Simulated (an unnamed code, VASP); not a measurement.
## ZrSeS: VASP beside the unnamed code

INCAR

```
PREC = Accurate
ENCUT = 400
EDIFF = 1E-6
ISMEAR = 0
SIGMA = 0.05
LREAL = F
LASPH = T
NELM = 120
ALGO = Normal
ISIF = 2
LWAVE = F
LCHARG = T
LDIPOL = T
IDIPOL = 3
DIPOL = 0.5 0.5 0.502
GGA = PE
IVDW = 12
LELF = T
LVHAR = T
LVACPOTAV = T
NBANDS = 19
GGA_COMPAT = F
NELMDL = -8
```

The input KPOINTS:

```
Automatic mesh
0
Gamma
  33 33 1
```

Contents of POSCAR:

```
ZrSeS
1.0
    3.6028658311      0.0000000000      0.0000000000
   -1.8014329155      3.1201733361      0.0000000000
    0.0000000000      0.0000000000     21.2625371764
Zr S Se
1 1 1
Direct
    0.0000000000      0.0000000000      0.5058488465
    0.3333333333      0.6666666667      0.5767203168
    0.3333333333      0.6666666667      0.4232796832
```

Input for the unnamed code:

```yaml
crystal:
  lattice:
    - [3.6028658311, 0.0, 0.0]
    - [-1.8014329155, 3.1201733361, 0.0]
    - [0.0, 0.0, 21.2625371764]
  atoms:
    - { symbol: Zr, position: [0.0, 0.0, 0.5058488465] }
    - { symbol: S, position: [0.3333333333, 0.6666666667, 0.5767203168] }
    - { symbol: Se, position: [0.3333333333, 0.6666666667, 0.4232796832] }
basis:
  ecutwfc: 420.0
  fft_grid_basis: typed
kpoints:
  mp_grid: { grid: [33, 33, 1] }
hamiltonian:
  xc: pbe
  dispersion: d3bj
  pseudopotentials: { kind: paw }
scf:
  occupations: { method: gaussian, width: 0.05 }
output:
  forces: true
  eigenvalues: true
  band_densities:
    - { e_range: [-2.45, -1.65] }
    - { e_range: [-1.65, -1.05] }
    - { e_range: [-1.05, -0.7] }
    - { e_range: [-0.7, 0.0] }
    - { e_range: [0.0, 0.7] }
    - { e_range: [0.7, 1.05] }
    - { e_range: [1.05, 1.65] }
    - { e_range: [1.65, 2.25] }
  band_residual_tolerance: 1.0e-05
  write_potential: true
  elf: true
  write_density: true
  volumetric_format: npy
efield:
  axis: 3
  dipole_correction: true
  ramp_width: 0.04
checkpoint:
  read: start.run
  write: ck
  compress: false
  write_wavefunctions: false
  write_every: 100000
```

Alike in both runs: task single point; functional PBE; dispersion D3(BJ); k mesh 33 × 33 × 1; occupations gaussian, width 0.05 eV; no spin polarisation.

|  | VASP | unnamed code |
| --- | --- | --- |
| version | VASP 6.6.1 | unnamed code |
| potentials or method | VASP PAW PBE potentials, release 64 (Zr_sv, S, Se), cutoff 400 eV | scalar-relativistic, plane waves, PAW |
| valence electrons in the cell | 24 | 34 |

The unnamed code gave:

- gap on the k mesh at the Fermi level (eV): 0.88
- rms of the force components (eV/Å): 0.001

**Question.** Which values does VASP return?

**Answer.** gap on the k mesh at the Fermi level (eV): 0.88; rms of the force components (eV/Å): 0.007.

Atom by atom the forces differ by 0.007 eV/Å (rms over components). VASP's potentials hold 24 valence electrons a cell and the unnamed code's 34, so a difference there can come from the potentials and not from the codes.

Run times:

- unnamed code: 68 s of wall time on 1 thread of an Arm Neoverse V1, started by `dft run input.yaml --threads 1 --pin off --max-ram 2211MiB --backend cpu --events-out ev --progress --plain --runs-dir out`.

Each time is that of a single run on a host shared with other jobs, which can slow it. A time includes anything else that the run computed. The unnamed code was a development build.
